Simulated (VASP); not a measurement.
# TiSi12N16 (a cell with a defect) in VASP: a series of runs

The runs below take TiSi12N16 (a cell with a defect) through single point, with PBE.

All numbers are computed with VASP 6.6.1; they aren't measurements. Logs are shortened: lines on timing, memory, paths and dates and some standing lists are left out, and cuts for length are marked.

## Step 1: The cell of the first run

The cell holds a defect, 29 atoms: a = 7.663 Å, b = 7.663 Å, c = 5.852 Å, α = 90.00°, β = 90.00°, γ = 120.00°.

## Step 2: Single point, PBE

INCAR reads:

```
  ALGO = Normal
  EDIFF = 1E-6
  ENCUT = 520
  GGA = PE
  GGA_COMPAT = False
  ISIF = 2
  ISMEAR = -1
  LASPH = True
  LCHARG = True
  LELF = True
  LREAL = False
  LVHAR = True
  LWAVE = False
  NBANDS = 90
  NELM = 120
  PREC = Accurate
  SIGMA = 0.01
```

KPOINTS reads:

```
k-points
0
Gamma
  1 1 1
```

POSCAR reads:

```
TiSi12N16
1.0
    7.6633883341      0.0000000029      0.0000000000
   -3.8316941696      6.6366889750      0.0000000000
    0.0000000000      0.0000000000      5.8522780000
Si N Ti
12 16 1
Direct
    0.2261725647      0.8184010414      0.3769981118
    0.4009657465      0.2225336202      0.1281431461
    0.8208439303      0.5961899485      0.1281329423
    0.1787449210      0.4056536905      0.3769998596
    0.5914955963      0.7709713550      0.3769962364
    0.7746174051      0.1763177136      0.1281385576
    0.2229989140      0.8203712653      0.8705074536
    0.4061182642      0.2257170373      0.6216613121
    0.8188640230      0.5910252106      0.6216520336
    0.1767829720      0.4005195559      0.8705179470
    0.5966483277      0.7741484775      0.8705104682
    0.7714388984      0.1782799511      0.6216587745
    0.3321395184      0.6650120634      0.3713001997
    0.6654739764      0.3316747373      0.1269468541
    0.9637700374      0.6662060343      0.3755168924
    0.2792536132      0.9575248230      0.1251616358
    0.6775356922      0.7178883880      0.1251619454
    0.3309468936      0.2954482811      0.3755241614
    0.0396230256      0.3196111179      0.1251631735
    0.7017262667      0.0333807467      0.3755187323
    0.3321449576      0.6650147969      0.8717007678
    0.6654745330      0.3316715440      0.6273357491
    0.9579929646      0.6770627872      0.8734782467
    0.2959162360      0.9633099849      0.6231321668
    0.6666425952      0.7012100133      0.6231262773
    0.3200628923      0.2787880615      0.8734913095
    0.0338440248      0.3305034265      0.6231384730
    0.7183523305      0.0391557200      0.8734886516
   -0.0011970267     -0.0016638681     -0.0006820036
```

Potentials or basis: VASP PAW PBE potentials, release 64 (Si, N, Ti_sv).

Run with:

```bash
> cat potpaw_PBE.64/Si/POTCAR potpaw_PBE.64/N/POTCAR potpaw_PBE.64/Ti_sv/POTCAR > POTCAR
> mpirun -np 1 vasp_gam > vasp.out
```

OUTCAR:

```text
EDIFF = 1E-6
   ENCUT = 520
   GGA = PE
   ISIF = 2
   ISMEAR = -1
   LASPH = True
   LREAL = False
   NELM = 120
   PREC = Accurate

 ion  position               nearest neighbor table
   1  0.226  0.818  0.377-  13 1.73  24 1.73  16 1.74  15 1.75   7 2.89   7 2.96   4 3.00   5 3.00
                             2 3.06   3 3.06   9 3.06   8 3.06
   2  0.401  0.223  0.128-  18 1.73  26 1.75  16 1.76  14 1.76  29 2.78   8 2.89   8 2.96   6 3.06
                             3 3.06   1 3.06   4 3.06  10 3.07   7 3.07
   3  0.821  0.596  0.128-  15 1.73  23 1.75  17 1.76  14 1.76  29 2.78   9 2.89   9 2.96   6 3.06
                             2 3.06   5 3.06   1 3.06  11 3.07   7 3.07
   4  0.179  0.406  0.377-  13 1.73  27 1.73  19 1.74  18 1.75  10 2.89  10 2.96   1 3.00   5 3.00
                             6 3.06   2 3.06  12 3.06   8 3.06
   5  0.591  0.771  0.377-  13 1.73  25 1.73  17 1.74  20 1.75  11 2.89  11 2.96   4 3.00   1 3.00
                             3 3.06   6 3.06  12 3.06   9 3.06
   6  0.775  0.176  0.128-  20 1.73  28 1.75  19 1.76  14 1.76  29 2.78  12 2.89  12 2.96   2 3.06
                             3 3.06   4 3.06   5 3.06  10 3.07  11 3.07
   7  0.223  0.820  0.871-  24 1.73  16 1.75  23 1.76  21 1.76  29 2.78   1 2.89   1 2.96  10 3.06
                            11 3.06   9 3.06   8 3.06   3 3.07   2 3.07
   8  0.406  0.226  0.622-  22 1.73  18 1.73  26 1.74  24 1.75   2 2.89   2 2.96   9 3.00  12 3.00
                            10 3.06   7 3.06   4 3.06   1 3.06
   9  0.819  0.591  0.622-  22 1.73  15 1.73  23 1.74  25 1.75   3 2.89   3 2.96   8 3.00  12 3.00
                             7 3.06  11 3.06   1 3.06   5 3.06
  10  0.177  0.401  0.871-  27 1.73  19 1.75  26 1.76  21 1.76  29 2.78   4 2.89   4 2.96   7 3.06
                            11 3.06   8 3.06  12 3.06   6 3.07   2 3.07
  11  0.597  0.774  0.871-  25 1.73  17 1.75  28 1.76  21 1.76  29 2.78   5 2.89   5 2.96  10 3.06
                             7 3.06  12 3.06   9 3.06   3 3.07   6 3.07
  12  0.771  0.178  0.622-  22 1.73  20 1.73  28 1.74  27 1.75   6 2.89   6 2.96   9 3.00   8 3.00
                            11 3.06  10 3.06   4 3.06   5 3.06
  13  0.332  0.665  0.371-   1 1.73   5 1.73   4 1.73
  14  0.665  0.332  0.127-   6 1.76   2 1.76   3 1.76
  15  0.964  0.666  0.376-   3 1.73   9 1.73   1 1.75
  16  0.279  0.958  0.125-   1 1.74   7 1.75   2 1.76
  17  0.678  0.718  0.125-   5 1.74  11 1.75   3 1.76
  18  0.331  0.295  0.376-   2 1.73   8 1.73   4 1.75
[... 8 lines left out ...]
  27  0.034  0.331  0.623-  10 1.73   4 1.73  12 1.75
  28  0.718  0.039  0.873-  12 1.74   6 1.75  11 1.76
  29  0.999  0.998  0.999-   3 2.78  11 2.78   7 2.78   2 2.78   6 2.78  10 2.78

  LATTYP: Found a hexagonal cell.
 ALAT       =     7.6633883341
 C/A-ratio  =     0.7636671593

  Lattice vectors:

 A1 = (   7.6633883341,   0.0000000029,   0.0000000000)
 A2 = (  -3.8316941696,   6.6366889750,   0.0000000000)
 A3 = (   0.0000000000,   0.0000000000,   5.8522780000)

Analysis of symmetry for initial positions (statically):
=====================================================================
 Subroutine PRICEL returns:
 Original cell was already a primitive cell.

 Routine SETGRP: Setting up the symmetry group for a
 hexagonal supercell.

 Subroutine GETGRP returns: Found  1 space group operations
 (whereof  1 operations were pure point group operations)
 out of a pool of 24 trial point group operations.

The static configuration has the point symmetry C_1 .

Analysis of symmetry for dynamics (positions and initial velocities):
=====================================================================
 Subroutine PRICEL returns:
 Original cell was already a primitive cell.

 Routine SETGRP: Setting up the symmetry group for a
 hexagonal supercell.

 Subroutine GETGRP returns: Found  1 space group operations
 (whereof  1 operations were pure point group operations)
 out of a pool of 24 trial point group operations.

The dynamic configuration has the point symmetry C_1 .

 Subroutine INISYM returns: Found  1 space group operations
 (whereof  1 operations are pure point group operations),
 and found     1 'primitive' translations

----------------------------------------------------------------------------------------

                                     Primitive cell

  volume of cell :     297.6441

  direct lattice vectors                    reciprocal lattice vectors
     7.663388334  0.000000003  0.000000000     0.130490581  0.075338772  0.000000000
    -3.831694170  6.636688975  0.000000000    -0.000000000  0.150677545  0.000000000
     0.000000000  0.000000000  5.852278000     0.000000000  0.000000000  0.170873632

  length of vectors
     7.663388334  7.663388334  5.852278000     0.150677545  0.150677545  0.170873632

  position of ions in fractional coordinates (direct lattice)
     0.226172565  0.818401041  0.376998112
     0.400965746  0.222533620  0.128143146
     0.820843930  0.596189948  0.128132942
     0.178744921  0.405653691  0.376999860
     0.591495596  0.770971355  0.376996236
     0.774617405  0.176317714  0.128138558
[... 21 lines left out ...]
     0.718352330  0.039155720  0.873488652
     0.998802973  0.998336132  0.999317996

  ion indices of the primitive-cell ions
   primitive index   ion index
                 1           1
                 2           2
                 3           3
                 4           4
                 5           5
                 6           6
[... 21 lines left out ...]
                28          28
                29          29

----------------------------------------------------------------------------------------

 KPOINTS: k-points

Automatic generation of k-mesh.
 Grid dimensions read from file:
 generate k-points for:    1    1    1

 Generating k-lattice:

  Cartesian coordinates                     Fractional coordinates (reciprocal lattice)
     0.130490581  0.075338772  0.000000000     1.000000000  0.000000000  0.000000000
    -0.000000000  0.150677545  0.000000000     0.000000000  1.000000000  0.000000000
     0.000000000  0.000000000  0.170873632     0.000000000  0.000000000  1.000000000

  Length of vectors
     0.150677545  0.150677545  0.170873632

  Shift w.r.t. Gamma in fractional coordinates (k-lattice)
     0.000000000  0.000000000  0.000000000

 Subroutine IBZKPT returns following result:
 ===========================================

 Found      1 irreducible k-points:

 Following reciprocal coordinates:
            Coordinates               Weight
  0.000000  0.000000  0.000000      1.000000
   k-points           NKPTS =      1   k-points in BZ     NKDIM =      1   number of bands    NBANDS=     90
   number of dos      NEDOS =    301   number of ions     NIONS =     29
   total plane-waves  NPLWV = 172800
   dimension x,y,z NGX =    60 NGY =   60 NGZ =   48
   dimension x,y,z NGXF=   120 NGYF=  120 NGZF=   96
   ions per type =              12  16   1
   NGX,Y,Z   is equivalent  to a cutoff of  13.02, 13.02, 13.64 a.u.
   NGXF,Y,Z  is equivalent  to a cutoff of  26.03, 26.03, 27.27 a.u.
 SYSTEM =  unknown system
   PREC   = accura    normal or accurate (medium, high low for compatibility)
   ISTART =      0    job   : 0-new  1-cont  2-samecut
   ICHARG =      2    charge: 1-file 2-atom 10-const
   ISPIN  =      1    spin polarized calculation?
   LNONCOLLINEAR =      F non collinear calculations
   LSORBIT =      F    spin-orbit coupling
   LASPH  =      T    aspherical Exc in radial PAW
   ENCUT  =  520.0 eV  38.22 Ry    6.18 a.u.  14.25 14.25 10.88*2*pi/ulx,y,z
   NELM   =    120;   NELMIN=  2; NELMDL= -5     # of ELM steps
   EDIFF  = 0.1E-05   stopping-criterion for ELM
   LREAL  =      F    real-space projection
   EDIFFG = 0.1E-04   stopping-criterion for IOM
   NSW    =      0    number of steps for IOM
   IBRION =     -1    ionic relax: 0-MD 1-quasi-New 2-CG
   NFREE  =      0    steps in history (QN), initial steepest desc. (CG)
   ISIF   =      2    stress and relaxation
   ISYM   =      2    0-nonsym 1-usesym 2-fastsym
   POTIM  = 0.5000    time-step for ionic-motion
   TEBEG  =    0.0;   TEEND  =   0.0 temperature during run
   PSTRESS=    0.0 pullay stress
   NELECT =     140.0000    total number of electrons
   NUPDOWN=      -1.0000    fix difference up-down
   EMIN   =  10.00;   EMAX   =-10.00  energy-range for DOS
   EFERMI =   0.00;   METHOD = LEGACY
   ISMEAR =    -1;   SIGMA  =   0.01  broadening in eV -4-tet -1-fermi 0-gaus
   EFERMI_NEDOS =   21; number of points for ismear=-14 and -15
   IALGO  =     38    algorithm
   IMIX   =      4    mixing-type and parameters
     AMIX     =   0.40;   BMIX     =  1.00
     AMIX_MAG =   1.60;   BMIX_MAG =  1.00
  volume/ion in A,a.u.               =      10.26        69.26
  Fermi-wavevector in a.u.,A,eV,Ry     =   1.273166  2.405935 22.054393  1.620952
  Thomas-Fermi vector in A             =   2.406005
   LORBIT       =      0    0 simple, 1 ext, 2 COOP (PROOUT), +10 PAW based schemes
   GGA     = PE    functional components
   LHFCALC =     F    Hartree Fock is set to
   AEXX    =    0.0000 exact exchange contribution
   IVDW    =     0    specifies the selected vdW correction
   LEPSILON=     F    determine dielectric tensor
   LRPA    =     F    only Hartree local field effects (RPA)
 non-spin polarized calculation
  energy-cutoff  :      520.00
  volume of cell :      297.64
 maximum number of plane-waves:      3980
 NGX is ok and might be reduce to    60
   NGX = 29   NGY = 29   NGZ = 21

 number of electron     139.9999992 magnetization

 Free energy of the ion-electron system (eV)
  ---------------------------------------------------
  ext. energy  EPLUGINS =         0.00000000
  ---------------------------------------------------
  free energy    TOTEN  =      -229.04325431 eV

  energy without entropy =     -229.04325431  energy(sigma->0) =     -229.04325431

 E-fermi :  10.2188     XC(G=0): -11.0889

 val. band max:        9.9421612234   @ k =   0.0000   0.0000   0.0000
 cond. band min:      10.6667961133   @ k =   0.0000   0.0000   0.0000
 fundamental gap:      0.7246348899
 Fermi energy:        10.2187684420

 k-point     1 :       0.0000    0.0000    0.0000
  band No.  band energies     occupation
      1     -46.4819      2.00000
      2     -23.0293      2.00000
      3     -22.7911      2.00000
      4     -22.7910      2.00000
      5     -10.8708      2.00000
      6      -9.5424      2.00000
[... 74 lines left out ...]
     81      12.4683      0.00000
     82      12.9761      0.00000
 [bands above 82 left out]

------------------------ aborting loop because EDIFF is reached ----------------------------------------

  FORCE on cell =-STRESS in cart. coord.  units (eV):
  Direction    XX          YY          ZZ          XY          YZ          ZX
  --------------------------------------------------------------------------------------
  -------------------------------------------------------------------------------------
  Total       -8.6329580     -8.6334957     38.2561591      0.0012162     -0.0015843      0.0010101
  in kB      -46.4700312    -46.4729254    205.9276676      0.0065464     -0.0085283      0.0054370
  external PRESSURE =      37.6615703 kB  Pullay stress =       0.0000000 kB

 VOLUME and BASIS-vectors are now :
 -----------------------------------------------------------------------------
  energy-cutoff  :      520.00
  volume of cell :      297.64
      direct lattice vectors                 reciprocal lattice vectors
     7.663388334  0.000000003  0.000000000     0.130490581  0.075338772  0.000000000
    -3.831694170  6.636688975  0.000000000    -0.000000000  0.150677545  0.000000000
     0.000000000  0.000000000  5.852278000     0.000000000  0.000000000  0.170873632

 POSITION                                       TOTAL-FORCE (eV/Angst)
 -----------------------------------------------------------------------------------
     -1.40261      5.43147      2.20630        -0.007696      0.004249     -0.004570
      2.22008      1.47689      0.74993        -0.001239     -0.002567     -0.005770
      4.00603      3.95673      0.74987        -0.001717      0.001384     -0.005363
     -0.18455      2.69220      2.20631         0.001151     -0.008419     -0.004370
      1.57873      5.11670      2.20629         0.007039      0.005092     -0.004699
      5.26060      1.17017      0.74990         0.003013     -0.000766     -0.005788
[... 21 lines left out ...]
      5.35498      0.25986      5.11190        -0.008608      0.000110     -0.004410
      3.82890      6.62565      5.84829        -0.000069     -0.000029      0.000376
 -----------------------------------------------------------------------------------
    total drift:                               -0.000209     -0.000614     -0.000273

  FREE ENERGIE OF THE ION-ELECTRON SYSTEM (eV)
  ---------------------------------------------------
  free  energy   TOTEN  =      -229.0432543083 eV

  energy  without entropy=     -229.0432543083  energy(sigma->0) =     -229.04325431
```

Wall time 1.8 min (1 thread of Intel Xeon Platinum 8375C at 2.90GHz (Ice Lake), shared host); peak memory 0.39 GiB.

What came out:

* Free energy: -229.0433 eV
* Pressure: 3.8 GPa
* Largest force: 0.010 eV/Å

Forces in eV/Å, atoms in the order of the input:
```
Si  -0.008  0.004 -0.005
Si  -0.001 -0.003 -0.006
Si  -0.002  0.001 -0.005
Si   0.001 -0.008 -0.004
Si   0.007  0.005 -0.005
Si   0.003 -0.001 -0.006
Si  -0.003  0.001  0.006
Si  -0.007 -0.005  0.004
Si  -0.001  0.009  0.004
Si   0.001 -0.004  0.005
Si   0.001  0.003  0.005
Si   0.008 -0.003  0.004
N    0.000  0.000  0.004
N   -0.001  0.001  0.006
N    0.001  0.002  0.003
N    0.009  0.000  0.004
N   -0.004 -0.008  0.004
N   -0.003 -0.001  0.003
N   -0.004  0.008  0.005
N    0.001 -0.002  0.003
N    0.000  0.000 -0.005
N   -0.001  0.000 -0.004
N    0.004 -0.007 -0.004
N   -0.002  0.002 -0.003
N    0.003  0.001 -0.002
N    0.005  0.008 -0.004
N    0.000 -0.003 -0.003
N   -0.009  0.000 -0.004
Ti   0.000  0.000  0.000
```

Levels at points of the mesh, in eV from the Fermi level:
```
           k point  band 68  band 69  band 70  band 71  band 72  band 73
(0.00, 0.00, 0.00)    -3.03    -0.28    -0.28     0.45     1.15     1.39
```

Caveat: the k points lie up to 1.07 Å⁻¹ apart, too coarse for converged energies, forces and pressures.

[end of part 1 of 2]
